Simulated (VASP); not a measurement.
# Ti2P3 (R-3m) in VASP: further runs

The runs below take Ti2P3 through relaxation of cell and atoms, single point, with PBE.

Program: VASP 6.6.1. These are calculated values, not measurements. Logs are shortened: lines on timing, memory, paths and dates and some standing lists are left out, and cuts for length are marked.

## (1) The cell of the first run

The structure is trigonal, space group R-3m (No. 166). Conventional cell: a = 3.443 Å, b = 3.443 Å, c = 23.938 Å, α = 90.00°, β = 90.00°, γ = 120.00°. Within 3.2 Å of Ti (site symmetry 3m) lie 6 P at 2.41 to 2.55 Å. Within 3.6 Å of P (site symmetry -3m) lie 6 Ti at 2.55 Å and 12 P at 3.44 to 3.57 Å. Within 3.2 Å of P (site symmetry 3m) lie 3 Ti at 2.41 Å and 3 P at 2.86 Å.

## (2) Relaxation of cell and atoms, PBE

Input file INCAR:

```
PREC = Accurate
ENCUT = 600
EDIFF = 1E-6
ISMEAR = 0
SIGMA = 0.1
LREAL = F
LASPH = T
NELM = 60
ALGO = Normal
ISIF = 3
LWAVE = F
LCHARG = F
GGA = PE
IBRION = 2
NSW = 90
EDIFFG = -0.04
```

Input file KPOINTS:

```
regular mesh
0
Gamma
  6 6 6
```

Input file POSCAR:

```
Ti2P3
1.0
    1.7213582133      0.9938266278      7.9793684872
   -1.7213582133      0.9938266278      7.9793684872
    0.0000000000     -1.9876532556      7.9793684872
Ti P
2 3
Direct
    0.4000000000      0.4000000000      0.4000000000
    0.6000000000      0.6000000000      0.6000000000
    0.0000000000      0.0000000000      0.0000000000
    0.2095000000      0.2095000000      0.2095000000
    0.7905000000      0.7905000000      0.7905000000
```

Potentials or basis: VASP PAW PBE potentials, release 64 (Ti_sv, P).

On the command line:

```console
> cat potpaw_PBE.64/Ti_sv/POTCAR potpaw_PBE.64/P/POTCAR > POTCAR
> mpirun -np 1 vasp_std > vasp.out
```

OUTCAR:

```text
PREC = Accurate
   ENCUT = 600
   EDIFF = 1E-6
   ISMEAR = 0
   LREAL = F
   LASPH = T
   NELM = 60
   ISIF = 3
   GGA = PE
   IBRION = 2
   NSW = 90
   EDIFFG = -0.04

 ion  position               nearest neighbor table
   1  0.400  0.400  0.400-   5 2.41   5 2.41   5 2.41   3 2.55   3 2.55   3 2.55
   2  0.600  0.600  0.600-   4 2.41   4 2.41   4 2.41   3 2.55   3 2.55   3 2.55
   3  0.000  0.000  0.000-   2 2.55   1 2.55   2 2.55   2 2.55   1 2.55   1 2.55
   4  0.209  0.209  0.209-   2 2.41   2 2.41   2 2.41   5 2.86   5 2.86   5 2.86
   5  0.791  0.791  0.791-   1 2.41   1 2.41   1 2.41   4 2.86   4 2.86   4 2.86

  LATTYP: Found a trigonal (rhomboedric) cell.
 ALAT       =     8.2232041759
 COS(alpha) =     0.9123624232

  Lattice vectors:

 A1 = (   1.7213582133,   0.9938266278,   7.9793684872)
 A2 = (  -1.7213582133,   0.9938266278,   7.9793684872)
 A3 = (   0.0000000000,  -1.9876532556,   7.9793684872)

Analysis of symmetry for initial positions (statically):
=====================================================================
 Subroutine PRICEL returns:
 Original cell was already a primitive cell.

 Routine SETGRP: Setting up the symmetry group for a
 trigonal (rhombohedral) supercell.

 Subroutine GETGRP returns: Found 12 space group operations
 (whereof 12 operations were pure point group operations)
 out of a pool of 12 trial point group operations.

The static configuration has the point symmetry D_3d.

Analysis of symmetry for dynamics (positions and initial velocities):
=====================================================================
 Subroutine PRICEL returns:
 Original cell was already a primitive cell.

 Routine SETGRP: Setting up the symmetry group for a
 trigonal (rhombohedral) supercell.

 Subroutine GETGRP returns: Found 12 space group operations
 (whereof 12 operations were pure point group operations)
 out of a pool of 12 trial point group operations.

The dynamic configuration has the point symmetry D_3d.

 Subroutine INISYM returns: Found 12 space group operations
 (whereof 12 operations are pure point group operations),
 and found     1 'primitive' translations

----------------------------------------------------------------------------------------

                                     Primitive cell

  volume of cell :      81.9033

  direct lattice vectors                    reciprocal lattice vectors
     1.721358213  0.993826628  7.979368487     0.290468304  0.167701953  0.041774400
    -1.721358213  0.993826628  7.979368487    -0.290468304  0.167701953  0.041774400
     0.000000000 -1.987653256  7.979368487     0.000000000 -0.335403906  0.041774400

  length of vectors
     8.223204176  8.223204176  8.223204176     0.337995386  0.337995386  0.337995386

  position of ions in fractional coordinates (direct lattice)
     0.400000000  0.400000000  0.400000000
     0.600000000  0.600000000  0.600000000
     0.000000000  0.000000000  0.000000000
     0.209500000  0.209500000  0.209500000
     0.790500000  0.790500000  0.790500000

  ion indices of the primitive-cell ions
   primitive index   ion index
                 1           1
                 2           2
                 3           3
                 4           4
                 5           5

----------------------------------------------------------------------------------------

 KPOINTS: regular mesh

Automatic generation of k-mesh.
 Grid dimensions read from file:
 generate k-points for:    6    6    6

 Generating k-lattice:

  Cartesian coordinates                     Fractional coordinates (reciprocal lattice)
     0.048411384  0.027950326  0.006962400     0.166666667  0.000000000 -0.000000000
    -0.048411384  0.027950326  0.006962400     0.000000000  0.166666667 -0.000000000
     0.000000000 -0.055900651  0.006962400    -0.000000000 -0.000000000  0.166666667

  Length of vectors
     0.056332564  0.056332564  0.056332564

  Shift w.r.t. Gamma in fractional coordinates (k-lattice)
     0.000000000  0.000000000  0.000000000

 Subroutine IBZKPT returns following result:
 ===========================================

 Found     32 irreducible k-points:

 Following reciprocal coordinates:
            Coordinates               Weight
  0.000000  0.000000  0.000000      1.000000
  0.166667  0.000000 -0.000000      6.000000
  0.333333  0.000000 -0.000000      6.000000
  0.500000  0.000000  0.000000      3.000000
  0.166667  0.166667 -0.000000      6.000000
  0.333333  0.166667  0.000000     12.000000
[... 16 lines left out ...]
  0.500000  0.500000  0.166667      6.000000
 -0.333333  0.500000  0.166667     12.000000
 [... further k-points ...]
   k-points           NKPTS =     32   k-points in BZ     NKDIM =     32   number of bands    NBANDS=     23
   number of dos      NEDOS =    301   number of ions     NIONS =      5
   total plane-waves  NPLWV = 343000
   dimension x,y,z NGX =    70 NGY =   70 NGZ =   70
   dimension x,y,z NGXF=   140 NGYF=  140 NGZF=  140
   ions per type =               2   3
   NGX,Y,Z   is equivalent  to a cutoff of  14.15, 14.15, 14.15 a.u.
   NGXF,Y,Z  is equivalent  to a cutoff of  28.30, 28.30, 28.30 a.u.
 SYSTEM =  unknown system
   PREC   = accura    normal or accurate (medium, high low for compatibility)
   ISTART =      0    job   : 0-new  1-cont  2-samecut
   ICHARG =      2    charge: 1-file 2-atom 10-const
   ISPIN  =      1    spin polarized calculation?
   LNONCOLLINEAR =      F non collinear calculations
   LSORBIT =      F    spin-orbit coupling
   LASPH  =      T    aspherical Exc in radial PAW
   ENCUT  =  600.0 eV  44.10 Ry    6.64 a.u.  16.42 16.42 16.42*2*pi/ulx,y,z
   NELM   =     60;   NELMIN=  2; NELMDL= -5     # of ELM steps
   EDIFF  = 0.1E-05   stopping-criterion for ELM
   LREAL  =      F    real-space projection
   EDIFFG = -.4E-01   stopping-criterion for IOM
   NSW    =     90    number of steps for IOM
   IBRION =      2    ionic relax: 0-MD 1-quasi-New 2-CG
   NFREE  =      1    steps in history (QN), initial steepest desc. (CG)
   ISIF   =      3    stress and relaxation
   ISYM   =      2    0-nonsym 1-usesym 2-fastsym
   POTIM  = 0.5000    time-step for ionic-motion
   TEBEG  =    0.0;   TEEND  =   0.0 temperature during run
   PSTRESS=    0.0 pullay stress
   NELECT =      39.0000    total number of electrons
   NUPDOWN=      -1.0000    fix difference up-down
   EMIN   =  10.00;   EMAX   =-10.00  energy-range for DOS
   EFERMI =   0.00;   METHOD = LEGACY
   ISMEAR =     0;   SIGMA  =   0.10  broadening in eV -4-tet -1-fermi 0-gaus
   EFERMI_NEDOS =   21; number of points for ismear=-14 and -15
   IALGO  =     38    algorithm
   IMIX   =      4    mixing-type and parameters
     AMIX     =   0.40;   BMIX     =  1.00
     AMIX_MAG =   1.60;   BMIX_MAG =  1.00
  volume/ion in A,a.u.               =      16.38       110.54
  Fermi-wavevector in a.u.,A,eV,Ry     =   1.278387  2.415802 22.235652  1.634274
  Thomas-Fermi vector in A             =   2.410933
   LORBIT       =      0    0 simple, 1 ext, 2 COOP (PROOUT), +10 PAW based schemes
   GGA     = PE    functional components
   LHFCALC =     F    Hartree Fock is set to
   AEXX    =    0.0000 exact exchange contribution
   IVDW    =     0    specifies the selected vdW correction
   LEPSILON=     F    determine dielectric tensor
   LRPA    =     F    only Hartree local field effects (RPA)
 conjugate gradient relaxation of ions
 non-spin polarized calculation
 Gauss-broadening in eV      SIGMA  =   0.10
  energy-cutoff  :      600.00
  volume of cell :       81.90
 maximum number of plane-waves:      2751
 NGX is ok and might be reduce to    70

--------------------------------------- Ionic step        1  -------------------------------------------

 number of electron      39.0000004 magnetization

 Free energy of the ion-electron system (eV)
  ---------------------------------------------------
  ext. energy  EPLUGINS =         0.00000000
  ---------------------------------------------------
  free energy    TOTEN  =       -34.66723759 eV

  energy without entropy =      -34.65443979  energy(sigma->0) =      -34.66083869

------------------------ aborting loop because EDIFF is reached ----------------------------------------

  FORCE on cell =-STRESS in cart. coord.  units (eV):
  Direction    XX          YY          ZZ          XY          YZ          ZX
  --------------------------------------------------------------------------------------
  -------------------------------------------------------------------------------------
  Total        0.2729855      0.2729855      2.6592362      0.0000000     -0.0000000      0.0000000
  in kB        5.3400897      5.3400897     52.0194609      0.0000000     -0.0000000      0.0000000
  external PRESSURE =      20.8998801 kB  Pullay stress =       0.0000000 kB
[... 98 lines left out ...]
  FREE ENERGIE OF THE ION-ELECTRON SYSTEM (eV)
  ---------------------------------------------------
  free  energy   TOTEN  =       -34.9515578667 eV

  energy  without entropy=      -34.9346713849  energy(sigma->0) =      -34.94311463

[... ionic steps 4 to 9 ...]

--------------------------------------- Ionic step       10  -------------------------------------------

 number of electron      39.0000002 magnetization

------------------------ aborting loop because EDIFF is reached ----------------------------------------

  FORCE on cell =-STRESS in cart. coord.  units (eV):
  Direction    XX          YY          ZZ          XY          YZ          ZX
  --------------------------------------------------------------------------------------
  -------------------------------------------------------------------------------------
  Total       -0.1202734     -0.1202734     -0.1292663      0.0000000      0.0000000      0.0000000
  in kB       -2.4732670     -2.4732670     -2.6581955      0.0000000      0.0000000      0.0000000
  external PRESSURE =      -2.5349098 kB  Pullay stress =       0.0000000 kB
[... 63 lines left out ...]
  energy  without entropy=      -35.1281881958  energy(sigma->0) =      -35.13699754

--------------------------------------- Ionic step       12  -------------------------------------------

 number of electron      39.0000001 magnetization

 Free energy of the ion-electron system (eV)
  ---------------------------------------------------
  ext. energy  EPLUGINS =         0.00000000
  ---------------------------------------------------
  free energy    TOTEN  =       -35.14616116 eV

  energy without entropy =      -35.12868805  energy(sigma->0) =      -35.13742461

 E-fermi :   8.7268     XC(G=0): -11.4156

 val. band max:        8.7122358559   @ k =   0.1667   0.1667   0.1667
 cond. band min:       8.7292129535   @ k =   0.5000   0.3333   0.1667
 fundamental gap:      0.0169770975
 Fermi energy:         8.7268183716

 k-point     1 :       0.0000    0.0000    0.0000
  band No.  band energies     occupation
      1     -48.0626      2.00000
      2     -48.0551      2.00000
      3     -24.3943      2.00000
      4     -24.3079      2.00000
      5     -24.2882      2.00000
      6     -24.2882      2.00000
[... 613 lines left out ...]
     22      10.2700      0.00000
     23      10.4800      0.00000

 [... further k-points ...]

------------------------ aborting loop because EDIFF is reached ----------------------------------------

  FORCE on cell =-STRESS in cart. coord.  units (eV):
  Direction    XX          YY          ZZ          XY          YZ          ZX
  --------------------------------------------------------------------------------------
  -------------------------------------------------------------------------------------
  Total        0.0409455      0.0409455      0.0684272      0.0000000      0.0000000     -0.0000000
  in kB        0.8475611      0.8475611      1.4164264      0.0000000      0.0000000     -0.0000000
  external PRESSURE =       1.0371829 kB  Pullay stress =       0.0000000 kB
[... 20 lines left out ...]
  FREE ENERGIE OF THE ION-ELECTRON SYSTEM (eV)
  ---------------------------------------------------
  free  energy   TOTEN  =       -35.1461611596 eV

  energy  without entropy=      -35.1286880530  energy(sigma->0) =      -35.13742461

 reached required accuracy - stopping structural energy minimisation
```

It took 52 min on 1 thread of Intel Xeon 6975P-C (Granite Rapids), shared host; peak memory 0.76 GiB.

Results:

```
Free energy                           : -35.1462 eV
Relaxed volume                        : 15.48 Å³/atom
Relaxed cell                          : a = 8.345 Å, b = 8.345 Å, c = 8.345 Å, α = 22.93°, β = 22.93°, γ = 22.93°
Space group after relaxing (to 0.1 Å) : R-3m (No. 166)
Energy gained by relaxing             : 95.8 meV/atom
Ionic steps                           : 12
Pressure after relaxing               : 0.1 GPa
Largest force after relaxing          : 0.034 eV/Å
Band gap on the k mesh                : zero (an odd number of electrons rules out a gap without spin polarisation)
```

Forces in eV/Å, atoms in the order of the input:
```
Ti   0.000  0.000  0.027
Ti   0.000  0.000 -0.027
P    0.000  0.000  0.000
P    0.000  0.000 -0.034
P    0.000  0.000  0.034
```

The path:
```
step  energy change (eV)  largest force (eV/Å)  pressure (GPa)  volume (Å³)
   1              0.0000                1.9462            2.09        81.90
   2             -0.2765                0.7054           -4.79        84.45
   3             -0.2843                0.4949           -5.79        84.93
   4             -0.4190                0.4646            0.69        78.87
   5             -0.4270                0.3003           -0.69        79.92
   6             -0.4418                0.3327            0.02        79.16
   7             -0.4530                0.3687            1.50        77.75
   8             -0.4604                0.2971            1.05        77.82
   9             -0.4698                0.2711           -0.30        78.04
  10             -0.4731                0.2108           -0.25        77.91
  11             -0.4786                0.0458           -0.02        77.53
  12             -0.4789                0.0336            0.10        77.40
```

Final structure:
```
Ti P
1.0
     1.65855    0.95756    8.12269
    -1.65855    0.95756    8.12269
     0.00000   -1.91512    8.12269
Ti P
2 3
Direct
  0.39353 0.39353 0.39353
  0.60647 0.60647 0.60647
  0.00000 0.00000 0.00000
  0.20262 0.20262 0.20262
  0.79738 0.79738 0.79738
```

Caveat: an odd number of electrons without spin polarisation forces a metal; a magnetic or distorted state may lie lower.

(Continued in part 2 of 2.)
